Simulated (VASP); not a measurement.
# PrTaF2 (P4/mmm) in VASP: notebook

PrTaF2 is run at these levels: PBE; tasks: single point.

All numbers are computed with VASP 6.6.1; they aren't measurements. Logs are shortened: lines on timing, memory, paths and dates and some standing lists are left out, and cuts for length are marked.

## 1. The cell of the first run

It takes space group P4/mmm (No. 123, tetragonal). Conventional cell: a = 3.161 Å, b = 3.161 Å, c = 6.698 Å, α = 90.00°, β = 90.00°, γ = 90.00°. Pr (site symmetry 4/mmm) has 8 F at 2.52 Å and 4 Pr at 3.16 Å within 3.3 Å. Ta (site symmetry 4/mmm) has 2 F at 2.18 Å within 2.9 Å. Within 2.9 Å of F (site symmetry 4mm) lie 1 Ta at 2.18 Å and 1 F at 2.34 Å and 4 Pr at 2.52 Å.

The cell was generated, and may not be a known phase.

## 2. Single point, PBE

File INCAR:

```
PREC = Accurate
ENCUT = 600
EDIFF = 1E-6
ISMEAR = 0
SIGMA = 0.2
LREAL = F
LASPH = T
NELM = 200
ALGO = Normal
ISIF = 2
LWAVE = F
LCHARG = F
GGA = PE
NBANDS = 27
GGA_COMPAT = F
LMAXMIX = 6
```

File KPOINTS:

```
regular mesh
0
Gamma
  6 6 4
```

File POSCAR:

```
PrTaF2
1.0
    3.1608488078      0.0000000000      0.0000000000
    0.0000000000      3.1608488078      0.0000000000
    0.0000000000      0.0000000000      6.6976761294
Pr Ta F
1 1 2
Direct
    0.0000000000      0.0000000000      0.0000000000
    0.5000000000      0.5000000000      0.5000000000
    0.5000000000      0.5000000000      0.1745400225
    0.5000000000      0.5000000000      0.8254599775
```

Potentials or basis: VASP PAW PBE potentials, release 64 (Pr, Ta_pv, F).

The run is started by

```
$ cat potpaw_PBE.64/Pr/POTCAR potpaw_PBE.64/Ta_pv/POTCAR potpaw_PBE.64/F/POTCAR > POTCAR
$ mpirun -np 1 vasp_std > vasp.out
```

OUTCAR:

```text
PREC = Accurate
   ENCUT = 600
   EDIFF = 1E-6
   ISMEAR = 0
   LREAL = F
   LASPH = T
   NELM = 200
   ISIF = 2
   GGA = PE

 ion  position               nearest neighbor table
   1  0.000  0.000  0.000-   3 2.52   4 2.52   3 2.52   4 2.52   3 2.52   4 2.52   3 2.52   4 2.52

   2  0.500  0.500  0.500-   3 2.18   4 2.18
   3  0.500  0.500  0.175-   2 2.18   1 2.52   1 2.52   1 2.52   1 2.52
   4  0.500  0.500  0.825-   2 2.18   1 2.52   1 2.52   1 2.52   1 2.52

  LATTYP: Found a simple tetragonal cell.
 ALAT       =     3.1608488078
 C/A-ratio  =     2.1189485916

  Lattice vectors:

 A1 = (   3.1608488078,   0.0000000000,   0.0000000000)
 A2 = (   0.0000000000,   3.1608488078,   0.0000000000)
 A3 = (   0.0000000000,   0.0000000000,   6.6976761294)

Analysis of symmetry for initial positions (statically):
=====================================================================
 Subroutine PRICEL returns:
 Original cell was already a primitive cell.

 Routine SETGRP: Setting up the symmetry group for a
 simple tetragonal supercell.

 Subroutine GETGRP returns: Found 16 space group operations
 (whereof 16 operations were pure point group operations)
 out of a pool of 16 trial point group operations.

The static configuration has the point symmetry D_4h.

Analysis of symmetry for dynamics (positions and initial velocities):
=====================================================================
 Subroutine PRICEL returns:
 Original cell was already a primitive cell.

 Routine SETGRP: Setting up the symmetry group for a
 simple tetragonal supercell.

 Subroutine GETGRP returns: Found 16 space group operations
 (whereof 16 operations were pure point group operations)
 out of a pool of 16 trial point group operations.

The dynamic configuration has the point symmetry D_4h.

 Subroutine INISYM returns: Found 16 space group operations
 (whereof 16 operations are pure point group operations),
 and found     1 'primitive' translations

----------------------------------------------------------------------------------------

                                     Primitive cell

  volume of cell :      66.9162

  direct lattice vectors                    reciprocal lattice vectors
     3.160848808  0.000000000  0.000000000     0.316370716  0.000000000  0.000000000
     0.000000000  3.160848808  0.000000000     0.000000000  0.316370716  0.000000000
     0.000000000  0.000000000  6.697676129     0.000000000  0.000000000  0.149305517

  length of vectors
     3.160848808  3.160848808  6.697676129     0.316370716  0.316370716  0.149305517

  position of ions in fractional coordinates (direct lattice)
     0.000000000  0.000000000  0.000000000
     0.500000000  0.500000000  0.500000000
     0.500000000  0.500000000  0.174540022
     0.500000000  0.500000000  0.825459978

  ion indices of the primitive-cell ions
   primitive index   ion index
                 1           1
                 2           2
                 3           3
                 4           4

----------------------------------------------------------------------------------------

 KPOINTS: regular mesh

Automatic generation of k-mesh.
 Grid dimensions read from file:
 generate k-points for:    6    6    4

 Generating k-lattice:

  Cartesian coordinates                     Fractional coordinates (reciprocal lattice)
     0.052728453  0.000000000  0.000000000     0.166666667  0.000000000  0.000000000
     0.000000000  0.052728453  0.000000000     0.000000000  0.166666667  0.000000000
     0.000000000  0.000000000  0.037326379     0.000000000  0.000000000  0.250000000

  Length of vectors
     0.052728453  0.052728453  0.037326379

  Shift w.r.t. Gamma in fractional coordinates (k-lattice)
     0.000000000  0.000000000  0.000000000

 Subroutine IBZKPT returns following result:
 ===========================================

 Found     30 irreducible k-points:

 Following reciprocal coordinates:
            Coordinates               Weight
  0.000000  0.000000  0.000000      1.000000
  0.166667  0.000000  0.000000      4.000000
  0.333333  0.000000  0.000000      4.000000
  0.500000  0.000000  0.000000      2.000000
  0.166667  0.166667  0.000000      4.000000
  0.333333  0.166667  0.000000      8.000000
[... 16 lines left out ...]
  0.333333  0.000000  0.500000      4.000000
  0.500000  0.000000  0.500000      2.000000
 [... further k-points ...]
   k-points           NKPTS =     30   k-points in BZ     NKDIM =     30   number of bands    NBANDS=     27
   number of dos      NEDOS =    301   number of ions     NIONS =      4
   total plane-waves  NPLWV =  42336
   dimension x,y,z NGX =    28 NGY =   28 NGZ =   54
   dimension x,y,z NGXF=    56 NGYF=   56 NGZF=  108
   ions per type =               1   1   2
   NGX,Y,Z   is equivalent  to a cutoff of  14.73, 14.73, 13.40 a.u.
   NGXF,Y,Z  is equivalent  to a cutoff of  29.45, 29.45, 26.81 a.u.
 SYSTEM =  unknown system
   PREC   = accura    normal or accurate (medium, high low for compatibility)
   ISTART =      0    job   : 0-new  1-cont  2-samecut
   ICHARG =      2    charge: 1-file 2-atom 10-const
   ISPIN  =      1    spin polarized calculation?
   LNONCOLLINEAR =      F non collinear calculations
   LSORBIT =      F    spin-orbit coupling
   LASPH  =      T    aspherical Exc in radial PAW
   ENCUT  =  600.0 eV  44.10 Ry    6.64 a.u.   6.31  6.31 13.38*2*pi/ulx,y,z
   NELM   =    200;   NELMIN=  2; NELMDL= -5     # of ELM steps
   EDIFF  = 0.1E-05   stopping-criterion for ELM
   LREAL  =      F    real-space projection
   EDIFFG = 0.1E-04   stopping-criterion for IOM
   NSW    =      0    number of steps for IOM
   IBRION =     -1    ionic relax: 0-MD 1-quasi-New 2-CG
   NFREE  =      0    steps in history (QN), initial steepest desc. (CG)
   ISIF   =      2    stress and relaxation
   ISYM   =      2    0-nonsym 1-usesym 2-fastsym
   POTIM  = 0.5000    time-step for ionic-motion
   TEBEG  =    0.0;   TEEND  =   0.0 temperature during run
   PSTRESS=    0.0 pullay stress
   NELECT =      38.0000    total number of electrons
   NUPDOWN=      -1.0000    fix difference up-down
   EMIN   =  10.00;   EMAX   =-10.00  energy-range for DOS
   EFERMI =   0.00;   METHOD = LEGACY
   ISMEAR =     0;   SIGMA  =   0.20  broadening in eV -4-tet -1-fermi 0-gaus
   EFERMI_NEDOS =   21; number of points for ismear=-14 and -15
   IALGO  =     38    algorithm
   IMIX   =      4    mixing-type and parameters
     AMIX     =   0.40;   BMIX     =  1.00
     AMIX_MAG =   1.60;   BMIX_MAG =  1.00
  volume/ion in A,a.u.               =      16.73       112.89
  Fermi-wavevector in a.u.,A,eV,Ry     =   1.355685  2.561873 25.005905  1.837882
  Thomas-Fermi vector in A             =   2.482752
   LORBIT       =      0    0 simple, 1 ext, 2 COOP (PROOUT), +10 PAW based schemes
   GGA     = PE    functional components
   LHFCALC =     F    Hartree Fock is set to
   AEXX    =    0.0000 exact exchange contribution
   IVDW    =     0    specifies the selected vdW correction
   LEPSILON=     F    determine dielectric tensor
   LRPA    =     F    only Hartree local field effects (RPA)
 non-spin polarized calculation
 Gauss-broadening in eV      SIGMA  =   0.20
  energy-cutoff  :      600.00
  volume of cell :       66.92
 maximum number of plane-waves:      2268
 NGX is ok and might be reduce to    28

 number of electron      37.9999987 magnetization

 Free energy of the ion-electron system (eV)
  ---------------------------------------------------
  ext. energy  EPLUGINS =         0.00000000
  ---------------------------------------------------
  free energy    TOTEN  =       -27.06218111 eV

  energy without entropy =      -26.79109798  energy(sigma->0) =      -26.92663955

 E-fermi :   6.5535     XC(G=0): -11.0223

 val. band max:        6.5472605748   @ k =   0.5000   0.1667   0.0000
 cond. band min:       6.5611873784   @ k =   0.5000   0.3333   0.0000
 fundamental gap:      0.0139268036
 Fermi energy:         6.5534898821

 k-point     1 :       0.0000    0.0000    0.0000
  band No.  band energies     occupation
      1     -30.1298      2.00000
      2     -29.2509      2.00000
      3     -28.4192      2.00000
      4     -28.4192      2.00000
      5     -20.7315      2.00000
      6     -20.5053      2.00000
[... 19 lines left out ...]
     26       8.3967      0.00000
     27       8.4699      0.00000

 k-point     2 :       0.1667    0.0000    0.0000
  band No.  band energies     occupation
      1     -30.0414      2.00000
      2     -29.2434      2.00000
      3     -28.4911      2.00000
      4     -28.4134      2.00000
      5     -20.8332      2.00000
      6     -20.4544      2.00000
[... 19 lines left out ...]
     26       7.2085      0.00000
     27       8.6468      0.00000

 k-point     3 :       0.3333    0.0000    0.0000
  band No.  band energies     occupation
      1     -29.8555      2.00000
      2     -29.2286      2.00000
      3     -28.6322      2.00000
      4     -28.4018      2.00000
      5     -21.0604      2.00000
      6     -20.3493      2.00000
[... 19 lines left out ...]
     26       7.2222      0.00000
     27       8.3185      0.00000

 k-point     4 :       0.5000    0.0000    0.0000
  band No.  band energies     occupation
      1     -29.7573      2.00000
      2     -29.2211      2.00000
      3     -28.7015      2.00000
      4     -28.3960      2.00000
      5     -21.1865      2.00000
      6     -20.2950      2.00000
[... 19 lines left out ...]
     26       7.4547      0.00000
     27       7.9897      0.00000
[... 516 lines left out ...]
      4     -28.4134      2.00000
      5     -20.6644      2.00000
      6     -20.6382      2.00000
[... 19 lines left out ...]
     26       7.2642      0.00000
     27       8.5245      0.00000

 k-point    23 :       0.3333    0.0000    0.5000
  band No.  band energies     occupation
      1     -29.8588      2.00000
      2     -29.2253      2.00000
      3     -28.6324      2.00000
      4     -28.4018      2.00000
      5     -20.8996      2.00000
      6     -20.5321      2.00000
[... 19 lines left out ...]
     26       7.3436      0.00000
     27       8.3735      0.00000

 k-point    24 :       0.5000    0.0000    0.5000
  band No.  band energies     occupation
      1     -29.7571      2.00000
      2     -29.2225      2.00000
      3     -28.7018      2.00000
      4     -28.3960      2.00000
      5     -21.0298      2.00000
      6     -20.4773      2.00000
[... 19 lines left out ...]
     26       7.5895      0.00000
     27       7.9257      0.00000

 [... further k-points ...]
[... 5 lines left out ...]
  --------------------------------------------------------------------------------------
  -------------------------------------------------------------------------------------
  Total       -1.7357803     -1.7357803     -1.5582973      0.0000000      0.0000000      0.0000000
  in kB      -41.5598281    -41.5598281    -37.3103501      0.0000000      0.0000000      0.0000000
  external PRESSURE =     -40.1433354 kB  Pullay stress =       0.0000000 kB

 VOLUME and BASIS-vectors are now :
 -----------------------------------------------------------------------------
  energy-cutoff  :      600.00
  volume of cell :       66.92
      direct lattice vectors                 reciprocal lattice vectors
     3.160848808  0.000000000  0.000000000     0.316370716  0.000000000  0.000000000
     0.000000000  3.160848808  0.000000000     0.000000000  0.316370716  0.000000000
     0.000000000  0.000000000  6.697676129     0.000000000  0.000000000  0.149305517

 POSITION                                       TOTAL-FORCE (eV/Angst)
 -----------------------------------------------------------------------------------
      0.00000      0.00000      0.00000         0.000000      0.000000      0.000000
      1.58042      1.58042      3.34884         0.000000      0.000000      0.000000
      1.58042      1.58042      1.16901         0.000000      0.000000     -0.012292
      1.58042      1.58042      5.52866         0.000000     -0.000000      0.012292
 -----------------------------------------------------------------------------------
    total drift:                                0.000000      0.000000     -0.000000

  FREE ENERGIE OF THE ION-ELECTRON SYSTEM (eV)
  ---------------------------------------------------
  free  energy   TOTEN  =       -27.0621811070 eV

  energy  without entropy=      -26.7910979846  energy(sigma->0) =      -26.92663955
```

It took 2.3 min on 1 thread of Intel Xeon 8481C, shared host; peak memory 0.25 GiB.

Results:

```yaml
Free_energy: -27.0622 eV
Pressure: -4.0 GPa
Largest_force: 0.012 eV/Å
Band_gap_on_the_k_mesh: zero (bands 19 and 20 overlap by 0.19 eV)
```

Forces on the atoms (eV/Å):
```
Pr   0.000  0.000  0.000
Ta   0.000  0.000  0.000
F    0.000  0.000 -0.012
F    0.000  0.000  0.012
```

Levels at points of the mesh, in eV from the Fermi level:
| k point | band 17 | band 18 | band 19 | band 20 | band 21 | band 22 |
| --- | --- | --- | --- | --- | --- | --- |
| (0.00, 0.00, 0.00) | -2.10 | -1.42 | -0.15 | 0.14 | 0.14 | 0.25 |
| (0.50, 0.00, 0.00) | -1.05 | -0.76 | -0.05 | 0.08 | 0.28 | 0.31 |
| (0.50, 0.50, 0.00) | -0.12 | -0.12 | 0.02 | 0.02 | 0.26 | 0.33 |
| (0.00, 0.00, 0.50) | -1.95 | -1.62 | -0.11 | 0.11 | 0.11 | 0.15 |
| (0.50, 0.00, 0.50) | -1.63 | -0.05 | -0.05 | 0.08 | 0.33 | 0.34 |
| (0.50, 0.50, 0.50) | -0.33 | -0.33 | 0.16 | 0.16 | 0.24 | 0.42 |

Caveat: the cell stands under tension; spin-orbit coupling is left out, which moves the levels of the heavy elements; the run has no spin polarisation; semilocal functionals describe open f shells poorly, which spoils levels, moments and volumes.

(Continued in part 2 of 2.)

The gap in the log of VASP goes by the Fermi energy; the results here count the filled bands.